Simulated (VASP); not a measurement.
Set up this calculation in VASP 6.6.1, as the native input.

| Item | Value |
| --- | --- |
| Task | single point |
| Functional | PBE |
| Potentials or basis | VASP PAW PBE potentials, release 64 (In_d, B) |
| Cutoff | 520 eV |
| k mesh | 6 × 6 × 1 |
| Occupations | gaussian, width 0.1 eV |
| Spin | no spin polarisation |
| Dipole correction | yes |
| Further INCAR settings | ALGO = Normal; EDIFF = 1e-06; NBANDS = 16 |

The structure of InB2 lies in POSCAR:

```
InB2
1.0
    3.2683278500      0.0000000000      0.0000000000
   -1.6341639300      2.8304549500      0.0000000000
    0.0000000000      0.0000000000     15.0000000000
In B
1 2
Direct
    0.0000000000      0.0000000000      0.5206203600
    0.3333333300      0.6666666700      0.4793796400
    0.6666666700      0.3333333300      0.4793796400
```

The input as run:

INCAR

```
PREC = Accurate
ENCUT = 520
EDIFF = 1E-6
ISMEAR = 0
SIGMA = 0.1
LREAL = False
LASPH = True
NELM = 60
ALGO = Normal
ISIF = 2
LWAVE = False
LCHARG = False
LDIPOL = True
IDIPOL = 3
DIPOL = 0.5 0.5 0.493
GGA = PE
NBANDS = 16
```

KPOINTS

```
Automatic mesh
0
Gamma
  6 6 1
```

Potentials or basis: VASP PAW PBE potentials, release 64 (In_d, B).

The run is started by

```bash
$ cat potpaw_PBE.64/In_d/POTCAR potpaw_PBE.64/B/POTCAR > POTCAR
$ mpirun -np 1 vasp_std > vasp.out
```

It gave:

The largest force is 7.980 eV/Å.

Caveat: the k points lie up to 0.37 Å⁻¹ apart.

It took 16 s on 1 thread of Intel(R) Xeon(R) Platinum 8488C (Sapphire Rapids), with other jobs on the host, peak memory 0.24 GiB.
